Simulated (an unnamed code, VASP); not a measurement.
## Two plane-wave programs on Cs4Ti

The input INCAR:

```
SYSTEM = Cs4Ti
ALGO     = Normal         ! electronic algorithm
EDIFF    = 1E-6           ! SCF threshold, eV
ENCUT    = 520            ! plane-wave cutoff, eV
GGA      = PE             ! functional
ISIF     = 2              ! what is computed and relaxed
ISMEAR   = 0              ! smearing method
ISPIN    = 2              ! spin polarisation
LASPH    = .True.         ! aspherical terms in the spheres
LCHARG   = .False.        ! write CHGCAR
LMAXMIX  = 4              ! l up to which the mixer works
LORBIT   = 11             ! projections on sites
LREAL    = .False.        ! projectors in reciprocal space
LWAVE    = .False.        ! write WAVECAR
MAGMOM   = 0 0 0 0 1      ! initial moments
NBANDS   = 36             ! bands
NELM     = 150            ! most SCF steps
PREC     = Accurate       ! precision mode
SIGMA    = 0.1            ! smearing width, eV
```

Contents of KPOINTS:

```
k-points
0
Gamma
  4 4 4
  0 0 0
```

Contents of POSCAR:

```
Cs4Ti
1.0
    0.0000000000      6.4412228500      6.4412228500
    6.4412228500      0.0000000000      6.4412228500
    6.4412228500      6.4412228500      0.0000000000
Cs Ti
4 1
Direct
    0.8763484393      0.3709546821      0.8763484393
    0.8763484393      0.8763484393      0.8763484393
    0.3709546821      0.8763484393      0.8763484393
    0.8763484393      0.8763484393      0.3709546821
    0.2500000000      0.2500000000      0.2500000000
```

Input for the unnamed code:

```yaml
crystal:
  lattice:
    - [0.0, 6.44122285, 6.44122285]
    - [6.44122285, 0.0, 6.44122285]
    - [6.44122285, 6.44122285, 0.0]
  atoms:
    - { symbol: Cs, position: [0.8763484393, 0.3709546821, 0.8763484393] }
    - { symbol: Cs, position: [0.8763484393, 0.8763484393, 0.8763484393] }
    - { symbol: Cs, position: [0.3709546821, 0.8763484393, 0.8763484393] }
    - { symbol: Cs, position: [0.8763484393, 0.8763484393, 0.3709546821] }
    - { symbol: Ti, position: [0.25, 0.25, 0.25], spin: 1.0 }
basis:
  ecutwfc: 420
kpoints:
  mp_grid: { grid: [4, 4, 4] }
hamiltonian:
  xc: pbe
scf:
  occupations: { method: gaussian, width: 0.1 }
  lower_state_search: "off"
output:
  forces: true
  stress: true
  eigenvalues: true
  populations: true
magnetization:
  spin_polarized: true
```

Alike in both runs: task single point; functional PBE; k mesh 4 × 4 × 4; occupations gaussian, width 0.1 eV; collinear spin.

|  | VASP | unnamed code |
| --- | --- | --- |
| version | VASP 6.6.1 | unnamed code |
| potentials or method | VASP PAW PBE potentials, release 64 (Cs_sv, Ti_sv) | scalar-relativistic, plane waves, PAW |
| plane-wave cutoff (eV) | 520 | 420 |
| valence electrons in the cell | 48 | 48 |

VASP gave:

| Quantity | Value |
| --- | --- |
| gap on the k mesh at the Fermi level (eV) | none |
| pressure (GPa) | 0.1 |
| net moment per atom (μB) | 0.65 |
| size of the moment on the site where the two differ most (μB) | 2.04 |

Which values does the unnamed code return?

gap on the k mesh at the Fermi level (eV): none; pressure (GPa): 0.1; net moment per atom (μB): 0.65; size of the moment on the site where the two differ most (μB): 2.76.

Site moments also hang on the region over which each program counts them. A gap of «none» marks a metal or a gap that the smearing closes.

Spin-orbit coupling is off throughout.

Cost of the runs:

|  | unnamed code | VASP |
| --- | --- | --- |
| wall time | 69 s | not given |
| run on | 1 thread | 1 core |
| processor | Arm Neoverse V2 | AMD EPYC 9R45 (Zen 5) |
| launch command | `dft run input.yaml --threads 1 --pin off --max-ram 2560MiB --backend cpu --events-out ev --progress --plain --runs-dir out` | `mpirun -np 1 vasp_std > vasp.out` |

Each run was timed once on a shared host, so it is rough. A run may also have computed things that aren't shown. The unnamed code was a development build.
